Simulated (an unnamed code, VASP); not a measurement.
## Ti in VASP and in the unnamed code

```xyz
16
Lattice="5.7729 0.0000 0.0000 -2.8865 4.9995 0.0000 0.0000 0.0000 27.0227" Properties=species:S:1:pos:R:3 pbc="T T T"
Ti    1.4432    0.8333    8.0000
Ti    0.0000    3.3330    8.0000
Ti    4.3297    0.8333    8.0000
Ti    2.8865    3.3330    8.0000
Ti    0.0000    1.6665   10.2870
Ti   -1.4432    4.1663   10.2870
Ti    2.8865    1.6665   10.2870
Ti    1.4432    4.1663   10.2870
Ti    1.4688    0.8271   12.6861
Ti   -0.0013    3.2500   12.6481
Ti    4.3043    0.8308   12.6820
Ti    2.8866    3.3419   12.6246
Ti    0.0000    1.5233   14.9423
Ti   -1.4010    4.1229   14.8496
Ti    2.8881    1.7798   14.9222
Ti    1.3996    4.1264   14.8429
```

Alike in both runs: task single point; functional PBE; dispersion D3(BJ); k mesh 4 × 4 × 1; occupations gaussian, width 0.1 eV; no spin polarisation.

|  | VASP | unnamed code |
| --- | --- | --- |
| version | VASP 6.6.1 | unnamed code |
| potentials or method | VASP PAW PBE potentials, release 64 (Ti_sv) | scalar-relativistic, plane waves, PAW |
| plane-wave cutoff (eV) | 520 | 420 |
| valence electrons in the cell | 192 | 192 |

```tsv
	VASP	unnamed code	unnamed code less VASP
gap on the k mesh at the Fermi level (eV)	none	none	-
rms of the force components (eV/Å)	0.235	0.233	-0.0022
work function, face that differs most (eV)	4.53	4.53	+0.005
```

Atom by atom the forces differ by 0.007 eV/Å (rms over components). A gap of «none» marks a metal or a gap that the smearing closes.

Time and hardware:

- unnamed code: 11 s of wall time on 4 threads of an Intel Xeon 6975P-C (Granite Rapids), started by `dft run input.yaml --threads 4 --pin off --max-ram 10240MiB --backend cpu --events-out ev --progress --plain --runs-dir out`.

Each time is that of a single run on a host shared with other jobs, which can slow it. A time includes anything else that the run computed. The unnamed code was a development build. These times show the scale of the cost.
